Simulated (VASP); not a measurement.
Input of a VASP 6.6.1 run:

File INCAR:

```
SYSTEM = NiGe
PREC = Accurate
ENCUT = 520
EDIFF = 1E-6
ISMEAR = 0
SIGMA = 0.1
LREAL = .False.
LASPH = .True.
NELM = 80
ALGO = Normal
ISIF = 2
LWAVE = .False.
LCHARG = .False.
GGA = PE
NBANDS = 58
```

Contents of KPOINTS:

```
Automatic mesh
0
Gamma
  8 10 6
  0 0 0
```

POSCAR

```
NiGe
1.0
    5.1892197427      0.0000000000      0.0000000000
    0.0000000000      3.3742277377      0.0000000000
    0.0000000000      0.0000000000      5.5193133891
Ni Ge
4 4
Direct
    0.9884297197      0.7500000000      0.1831816168
    0.0115702803      0.2500000000      0.8168183832
    0.5115702803      0.2500000000      0.6831816168
    0.4884297197      0.7500000000      0.3168183832
    0.8183070966      0.7500000000      0.5912416488
    0.1816929034      0.2500000000      0.4087583512
    0.6816929034      0.2500000000      0.0912416488
    0.3183070966      0.7500000000      0.9087583512
```

Potentials or basis: VASP PAW PBE potentials, release 64 (Ni, Ge_d).

The run is started by

```sh
$ cat potpaw_PBE.64/Ni/POTCAR potpaw_PBE.64/Ge_d/POTCAR > POTCAR
$ mpirun -np 1 vasp_std > vasp.out
```

**Question.** Estimate the band gap on the k mesh.

**Answer.** Zero (bands 48 and 49 overlap by 1.67 eV).

**Question.** What does it give for the largest force?

**Answer.** 0.011 eV/Å.

**Question.** Predict the pressure.

**Answer.** 23.3 GPa.

Forces on the atoms (eV/Å):
```
Ni  -0.005  0.000  0.000
Ni   0.005  0.000  0.000
Ni   0.005  0.000  0.000
Ni  -0.005  0.000  0.000
Ge  -0.001  0.000  0.011
Ge   0.001  0.000 -0.011
Ge   0.001  0.000  0.011
Ge  -0.001  0.000 -0.011
```

Caveat: the cell stands under pressure. Spin polarisation is off, so any magnetic state and its effect on volume and gap are missing.

The PBE single point behind this (8 atoms in its input) took 6.7 min on one MPI rank of Intel Xeon Platinum 8488C (Sapphire Rapids). The host was shared with other jobs.
